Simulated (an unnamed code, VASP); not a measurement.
## Two plane-wave programs on TiCo

```
CELL_PARAMETERS angstrom
2.98611 0.00000 0.00000
0.00000 2.98611 0.00000
0.00000 0.00000 2.98611
ATOMIC_POSITIONS crystal
Co 0.50000 0.50000 0.50000
Ti 0.00000 0.00000 0.00000
```

Alike in both runs: functional r2SCAN; k mesh 9 × 9 × 9; occupations fermi-dirac, width 0.05 eV; collinear spin.

|  | VASP | unnamed code |
| --- | --- | --- |
| version | VASP 6.6.1 | unnamed code |
| potentials or method | VASP PAW PBE potentials, release 64 (Co_sv, Ti_sv) | unnamed-code PAW |
| plane-wave cutoff (eV) | 760 | 500 |
| valence electrons in the cell | 29 | 29 |
| task | single point | band structure |

The unnamed code gave:

| Quantity | Value |
| --- | --- |
| gap on the k mesh at the Fermi level (eV) | none |
| pressure (GPa) | 0.4 |
| net moment per atom (μB) | 0.43 |
| size of the moment on the site where the two differ most (μB) | 0.27 |

**Question.** What did VASP give for the same quantities?

**Answer.** gap on the k mesh at the Fermi level (eV): none; pressure (GPa): 0.8; net moment per atom (μB): 0.43; size of the moment on the site where the two differ most (μB): 0.30.

VASP's potentials were made for PBE, not for r2SCAN. Site moments also hang on the region over which each program counts them. A gap of «none» marks a metal or a gap that the smearing closes. With one functional, cell and mesh, what is left measures potentials, basis and numerics.

Noted on the unnamed code's run: the magnetic or orbital state may not be the lowest.

Cost of the runs:

- unnamed code: 2.5 s of wall time on 2 threads of an AMD EPYC 9R45 (Zen 5), started by `dft run input.yaml --threads 2 --pin off --max-ram 5632MiB --backend cpu --events-out ev --progress --plain --runs-dir out`.

Each time is that of a single run on a host shared with other jobs, which can slow it. A run may also have computed things that aren't shown. The unnamed code was a development build.
